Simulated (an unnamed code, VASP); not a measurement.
GaN: VASP beside the unnamed code

The input POSCAR:

```
GaN
1.0
    0.0000000000      2.2171474665      2.3280048399
    2.2171474665      0.0000000000      2.3280048399
    2.2171474665      2.2171474665      0.0000000000
Ga N
1 1
Direct
    0.0000000000      0.0000000000      0.0000000000
    0.7500000000      0.7500000000      0.7500000000
```

INCAR.step1

```
PREC = Accurate ; ENCUT = 520
ISMEAR = 0 ; SIGMA = 0.05
LREAL = False ; LASPH = True
NELM = 100 ; NBANDS = 16
GGA = PE ; ALGO = Normal
EDIFF = 1E-4 ; LWAVE = True
LCHARG = False
```

The input INCAR.step2:

```
PREC = Accurate ; ENCUT = 520
EDIFF = 1E-7 ; ISMEAR = 0
SIGMA = 0.05 ; LREAL = False
LASPH = True ; NELM = 100
ALGO = Normal ; ISIF = 2
LWAVE = False ; LCHARG = True
METAGGA = R2SCAN ; LMIXTAU = True
LELF = True ; LVHAR = True
NBANDS = 16 ; ISTART = 1
```

Contents of KPOINTS:

```
regular mesh
0
Gamma
  12 12 12
```

Input for the unnamed code:

```yaml
crystal:
  lattice:
    - [0.0, 2.2171474665, 2.3280048399]
    - [2.2171474665, 0.0, 2.3280048399]
    - [2.2171474665, 2.2171474665, 0.0]
  atoms:
    - { symbol: Ga, position: [0.0, 0.0, 0.0] }
    - { symbol: "N", position: [0.75, 0.75, 0.75] }
basis:
  ecutwfc: 500
kpoints:
  mp_grid: { grid: [12, 12, 12] }
hamiltonian:
  xc: r2scan
scf:
  occupations: { method: gaussian, width: 0.05 }
output:
  forces: true
  stress: true
  eigenvalues: true
  write_density: true
  write_potential: true
  elf: true
  volumetric_format: npy
```

Alike in both runs: task single point; functional r2SCAN; k mesh 12 × 12 × 12; occupations gaussian, width 0.05 eV; no spin polarisation.

|  | VASP | unnamed code |
| --- | --- | --- |
| version | VASP 6.6.1 | unnamed code |
| potentials or method | VASP PAW PBE potentials, release 64 (Ga_d, N) | scalar-relativistic, plane waves, PAW |
| plane-wave cutoff (eV) | 520 | 500 |
| valence electrons in the cell | 18 | 18 |

|  | VASP | unnamed code | unnamed code less VASP |
| --- | --- | --- | --- |
| gap on the k mesh at the Fermi level (eV) | 2.03 | 2.04 | +0.008 |
| least direct gap on the mesh (eV) | 2.03 | 2.04 | +0.008 |
| pressure (GPa) | -0.2 | -1.3 | -1.13 |
| traceless stress, the component that is largest in VASP (GPa) | -4.73 | -4.82 | -0.092 |

VASP's potentials were made for PBE, not for r2SCAN.

Time and hardware:

|  | VASP | unnamed code |
| --- | --- | --- |
| wall time | not given | 8.8 s |
| run on | 1 core | 1 thread |
| processor | AMD EPYC 7R32 (Zen 2) | Intel Xeon Platinum 8488C (Sapphire Rapids) |
| launch command | `mpirun -np 1 vasp_std > vasp.out` | `dft run input.yaml --threads 1 --pin off --max-ram 2560MiB --backend cpu --events-out ev --progress --plain --runs-dir out` |

Each run was timed once on a shared host, so it is rough. A time includes anything else that the run computed. The unnamed code was a development build.
